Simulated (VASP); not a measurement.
Wanted: the native input for a VASP 6.6.1 run.

```
Task                   : relaxation of cell and atoms
Functional             : PBE
Potentials or basis    : VASP PAW PBE potentials, release 64 (Ti_sv, Te, W_sv)
Cutoff                 : 500 eV
k mesh                 : 4 × 4 × 4
Occupations            : gaussian, width 0.1 eV
Spin                   : no spin polarisation
Dipole correction      : no
Further INCAR settings : ALGO = Normal; EDIFF = 1e-07; IBRION = 2; EDIFFG = -0.04; NSW = 90; ISIF = 3
```

The structure of TiTeW3 lies in POSCAR:

```
TiTeW3
1.0
    4.6872441800      0.0000000000      0.0000000000
    0.0000000000      4.6872441800      0.0000000000
    0.0000000000      0.0000000000      4.6872441800
Ti Te W
1 1 3
Direct
    0.0000000000      0.0000000000      0.0000000000
    0.5000000000      0.5000000000      0.5000000000
    0.0000000000      0.5000000000      0.5000000000
    0.5000000000      0.0000000000      0.5000000000
    0.5000000000      0.5000000000      0.0000000000
```

The cell was built from a structure type or drawn by symmetry, and may not be a known phase.

One way to write it, as run:

INCAR

```
SYSTEM = TiTeW3
PREC     = Accurate       ! precision mode
ENCUT    = 500            ! plane-wave cutoff, eV
EDIFF    = 1E-7           ! SCF threshold, eV
ISMEAR   = 0              ! smearing method
SIGMA    = 0.1            ! smearing width, eV
LREAL    = .False.        ! projectors in reciprocal space
LASPH    = .True.         ! aspherical terms in the spheres
NELM     = 120            ! most SCF steps
ALGO     = Normal         ! electronic algorithm
ISIF     = 3              ! what is computed and relaxed
LWAVE    = .False.        ! write WAVECAR
LCHARG   = .False.        ! write CHGCAR
GGA      = PE             ! functional
IBRION   = 2              ! ionic algorithm
NSW      = 90             ! ionic steps
EDIFFG   = -0.04          ! ionic threshold
GGA_COMPAT= .False.      
NELMIN   = 4
```

KPOINTS

```
Automatic mesh
0
Gamma
  4 4 4
  0 0 0
```

Potentials or basis: VASP PAW PBE potentials, release 64 (Ti_sv, Te, W_sv).

Launch:

```bash
$ cat potpaw_PBE.64/Ti_sv/POTCAR potpaw_PBE.64/Te/POTCAR potpaw_PBE.64/W_sv/POTCAR > POTCAR
$ mpirun -np 1 vasp_std > vasp.out
```

It gave:

```json
{
 "Relaxed volume": "22.75 Å³/atom",
 "Relaxed cell": "a = 4.846 Å, b = 4.846 Å, c = 4.846 Å, α = 90.00°, β = 90.00°, γ = 90.00°",
 "Space group after relaxing (to 0.1 Å)": "Pm-3m (No. 221)",
 "Energy gained by relaxing": "103.5 meV/atom",
 "Ionic steps": "4",
 "Pressure after relaxing": "-0.1 GPa",
 "Band gap on the k mesh": "zero (bands 30 and 31 overlap by 0.76 eV)"
}
```

Caveat: spin-orbit coupling is left out, which moves the levels of the heavy elements.

Run time: 2.9 min on 1 thread of Intel(R) Xeon(R) Platinum 8488C (Sapphire Rapids) (shared host), peak memory 0.23 GiB.
